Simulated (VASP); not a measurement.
A run of VASP 6.6.1:

File INCAR:

```
PREC = Accurate
ENCUT = 520
EDIFF = 1E-6
ISMEAR = 0
SIGMA = 0.15
LREAL = False
LASPH = True
NELM = 60
ALGO = Normal
ISIF = 2
LWAVE = False
LCHARG = False
GGA = PE
NBANDS = 18
```

Contents of KPOINTS:

```
regular mesh
0
Gamma
  14 14 14
```

POSCAR

```
BiTe
1.0
    0.0000000000      3.1828134549      3.3419541277
    3.1828134549      0.0000000000      3.3419541277
    3.1828134549      3.1828134549      0.0000000000
Bi Te
1 1
Direct
    0.0000000000      0.0000000000      0.0000000000
    0.5000000000      0.5000000000      0.5000000000
```

Potentials or basis: VASP PAW PBE potentials, release 64 (Bi_d, Te).

Command:

```console
$ cat potpaw_PBE.64/Bi_d/POTCAR potpaw_PBE.64/Te/POTCAR > POTCAR
$ mpirun -np 1 vasp_std > vasp.out
```

Hardware: 1 thread of AMD EPYC 9R45 96-Core Processor (Zen 5), on a shared host.

Question: How long does it take, and how much memory?

Answer: Wall time 2.7 min on 1 thread of AMD EPYC 9R45 96-Core Processor (Zen 5) (shared host), peak memory 0.4 GiB. Counts: scf iterations 11, k points 244.
